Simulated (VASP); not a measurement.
GaAs:

```
CELL_PARAMETERS angstrom
0.00000 2.82700 2.82700
2.82700 0.00000 2.82700
2.82700 2.82700 0.00000
ATOMIC_POSITIONS crystal
Ga 0.00000 0.00000 0.00000
As 0.25500 0.25500 0.25500
```

```yaml
Program: VASP 6.6.1
Task: relaxation of the atoms
Functional: HSE06
Potentials_or_basis: VASP PAW PBE potentials, release 64 (Ga_d, As)
Cutoff: 450 eV
k_mesh: 2 × 2 × 2
Occupations: fermi-dirac, width 0.1 eV
Spin: no spin polarisation
```

At the start: pressure 6.5 GPa; volume 22.59 Å³/atom.

Problem. How do energy, volume and symmetry change on relaxing?

Solution. Over 3 steps the energy falls by 6.1 meV/atom at a fixed cell; space group F-43m (No. 216, to 0.1 Å) before and after.

The path:
```tsv
step	energy change (eV)	largest force (eV/Å)	pressure (GPa)
1	0.0000	0.4800	6.47
2	-0.0121	0.0286	6.39
3	-0.0121	0.0002	6.39
```

Final structure:
```cif
data_structure
_symmetry_space_group_name_H-M 'P 1'
_symmetry_Int_Tables_number 1
_cell_length_a 3.9980
_cell_length_b 3.9980
_cell_length_c 3.9980
_cell_angle_alpha 60.000
_cell_angle_beta 60.000
_cell_angle_gamma 60.000
_cell_volume 45.19
loop_
_atom_site_label
_atom_site_type_symbol
_atom_site_fract_x
_atom_site_fract_y
_atom_site_fract_z
_atom_site_occupancy
Ga1 Ga 0.00250 0.00250 0.00250 1
As1 As 0.25250 0.25250 0.25250 1
```

Caveat: the k points lie up to 0.96 Å⁻¹ apart, too coarse for converged energies, forces and pressures; the PAW data sets were made with another functional, which shifts forces and pressure a little.

The HSE06 relaxation behind this (2 atoms in its input) took 2.4 min on one MPI rank of Intel Xeon 8481C. The command was `mpirun -np 1 vasp_std > vasp.out`. The host was shared with other jobs.
